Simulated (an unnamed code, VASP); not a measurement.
**BaGa2H2 in VASP and in the unnamed code**

```xyz
5
Lattice="4.5286 0.0000 0.0000 -2.2643 3.9219 0.0000 0.0000 0.0000 4.8991" Properties=species:S:1:pos:R:3 pbc="T T T"
Ba    0.0000    0.0000    0.0000
Ga    0.0000    2.6146    2.2928
Ga    2.2643    1.3073    2.6063
H     0.0000    2.6146    0.6036
H     2.2643    1.3073    4.2955
```

Alike in both runs: task single point; functional LDA; k mesh 15 × 15 × 12; occupations gaussian, width 0.15 eV; no spin polarisation.

|  | VASP | unnamed code |
| --- | --- | --- |
| version | VASP 6.6.1 | unnamed code |
| potentials or method | VASP PAW LDA potentials, release 64 (Ba_sv, Ga_d, H) | scalar-relativistic, plane waves, PAW |
| plane-wave cutoff (eV) | 520 | 420 |
| valence electrons in the cell | 38 | 38 |

```tsv
	VASP	unnamed code	unnamed code less VASP
gap on the k mesh at the Fermi level (eV)	none	none	-
pressure (GPa)	-3.0	-3.5	-0.49
traceless stress, the component that is largest in VASP (GPa)	0.24	0.28	+0.041
rms of the force components (eV/Å)	0.025	0.021	-0.0048
```

LDA's correlation is that of Perdew and Zunger in VASP and of Perdew and Wang (1992) in the unnamed code. Atom by atom the forces differ by 0.005 eV/Å (rms over components). A gap of «none» marks a metal or a gap that the smearing closes.

Spin-orbit coupling is off throughout.
